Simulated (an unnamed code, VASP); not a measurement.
# One calculation of Mg3ZnTe4, two programs

```
Mg Zn Te
1.0
     6.41082    0.00000    0.00000
     0.00000    6.41082    0.00000
     0.00000    0.00000    6.41082
Mg Zn Te
3 1 4
Direct
  0.50000 0.00000 0.00000
  0.00000 0.00000 0.50000
  0.00000 0.50000 0.00000
  0.50000 0.50000 0.50000
  0.25720 0.74280 0.25720
  0.25720 0.25720 0.74280
  0.74280 0.74280 0.74280
  0.74280 0.25720 0.25720
```

Alike in both runs: task relaxation of cell and atoms; functional PBE; k mesh 4 × 4 × 4; occupations gaussian, width 0.02 eV; no spin polarisation.

|  | VASP | unnamed code |
| --- | --- | --- |
| version | VASP 6.6.1 | unnamed code |
| potentials or method | VASP PAW PBE potentials, release 64 (Mg, Zn, Te), cutoff 600 eV | scalar-relativistic, plane waves, PAW |
| valence electrons in the cell | 42 | 106 |

|  | VASP | unnamed code | unnamed code less VASP |
| --- | --- | --- | --- |
| gap on the k mesh at the Fermi level, each at its own relaxed structure (eV) | 1.80 | 1.81 | +0.009 |
| relaxed volume (Å³/atom) | 33.24 | 33.22 | -0.020 |
| relaxed cell length with the largest relative difference (Å) | 6.430 | 6.429 | -0.0013 |

VASP's potentials hold 42 valence electrons a cell and the unnamed code's 106, so a difference there can come from the potentials and not from the codes.

Spin-orbit coupling is off throughout.

Time and hardware:

- unnamed code: 59 s of wall time on 1 thread of an Arm Neoverse V2, started by `dft run input.yaml --threads 1 --pin off --max-ram 2560MiB --backend cpu --events-out ev --progress --plain --runs-dir out`.

Each time is that of a single run on a host shared with other jobs, which can slow it. The unnamed code's time covers its whole relaxation, of 4 steps. The unnamed code was a development build.
